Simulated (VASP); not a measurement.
A run of VASP 6.6.1 is set up as follows.

File POSCAR:

```
Cl
1.0
   12.0000000000      0.0000000000      0.0000000000
    0.0000000000     12.3000000000      0.0000000000
    0.0000000000      0.0000000000     12.6000000000
Cl
2
Direct
    0.5000000000      0.5000000000      0.4209954978
    0.5000000000      0.5000000000      0.5790045022
```

File INCAR.step1:

```
ALGO     = Normal         # electronic algorithm
EDIFF    = 1E-5           # SCF threshold, eV
ENCUT    = 520            # plane-wave cutoff, eV
GGA      = PE             # functional
ISIF     = 2              # what is computed and relaxed
ISMEAR   = -1             # smearing method
LASPH    = T              # aspherical terms in the spheres
LCHARG   = F              # write CHGCAR
LREAL    = F              # projectors in reciprocal space
LWAVE    = T              # write WAVECAR
NBANDS   = 14             # bands
NELM     = 60             # most SCF steps
PREC     = Accurate       # precision mode
SIGMA    = 0.01           # smearing width, eV
```

INCAR.step2

```
AEXX     = 0.1            # exact-exchange fraction
ALGO     = Normal         # electronic algorithm
EDIFF    = 1E-7           # SCF threshold, eV
ENCUT    = 520            # plane-wave cutoff, eV
ISIF     = 2              # what is computed and relaxed
ISMEAR   = -1             # smearing method
ISTART   = 1            
LASPH    = T              # aspherical terms in the spheres
LCHARG   = F              # write CHGCAR
LHFCALC  = T              # exact exchange
LMIXTAU  = T            
LREAL    = F              # projectors in reciprocal space
LWAVE    = F              # write WAVECAR
METAGGA  = R2SCAN         # meta-GGA
NBANDS   = 14             # bands
NELM     = 60             # most SCF steps
PREC     = Accurate       # precision mode
PRECFOCK = Normal       
SIGMA    = 0.01           # smearing width, eV
```

The input KPOINTS:

```
k-points
0
Gamma
  1 1 1
```

Potentials or basis: VASP PAW PBE potentials, release 64 (Cl).

Run with:

```console
$ cat potpaw_PBE.64/Cl/POTCAR > POTCAR
$ cp INCAR.step1 INCAR
$ mpirun -np 1 vasp_gam > vasp.out
$ cp INCAR.step2 INCAR
$ mpirun -np 1 vasp_gam > vasp.out
```

(1) What does it give for the gap between the frontier levels?

(2) What does it give for the largest force?

Results:

(1) 4.43 eV.

(2) 0.380 eV/Å.

Caveat: the PAW data sets were made with another functional, which shifts forces and pressure a little.

Timing: the r2SCANh single point behind this (2 atoms in its input) took 8.7 min of wall time on one MPI rank of Intel Xeon 6975P-C (Granite Rapids). The host was shared with other jobs, which can slow a run.
